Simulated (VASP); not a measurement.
Input of a VASP 6.6.1 run:

Contents of INCAR:

```
PREC = Accurate ; ENCUT = 500
EDIFF = 1E-6 ; ISMEAR = 0
SIGMA = 0.2 ; LREAL = False
LASPH = True ; NELM = 120
ALGO = Normal ; ISIF = 2
LWAVE = False ; LCHARG = True
GGA = PE ; LELF = True
LVHAR = True ; NBANDS = 26
GGA_COMPAT = False
```

KPOINTS

```
Automatic mesh
0
Gamma
  4 4 4
```

The input POSCAR:

```
SnBr3
1.0
   -3.1692382813      3.1692382813      3.1692382813
    3.1692382813     -3.1692382813      3.1692382813
    3.1692382813      3.1692382813     -3.1692382813
Sn Br
1 3
Direct
    0.0000000000      0.0000000000      0.0000000000
    0.0000000000      0.5000000000      0.5000000000
    0.5000000000      0.0000000000      0.5000000000
    0.5000000000      0.5000000000      0.0000000000
```

Potentials or basis: VASP PAW PBE potentials, release 64 (Sn_d, Br).

Command:

```sh
$ cat potpaw_PBE.64/Sn_d/POTCAR potpaw_PBE.64/Br/POTCAR > POTCAR
$ mpirun -np 1 vasp_std > vasp.out
```

**Question.** Predict the band gap on the k mesh.

**Answer.** Zero (an odd number of electrons rules out a gap without spin polarisation).

**Question.** Estimate the pressure.

**Answer.** 0.3 GPa.

Caveat: spin-orbit coupling is left out, which moves the levels of the heavy elements; an odd number of electrons without spin polarisation forces a metal; a magnetic or distorted state may lie lower.

The PBE single point behind this (4 atoms in its input) took 28 s on one MPI rank of Intel Xeon 8481C. The host was shared with other jobs.
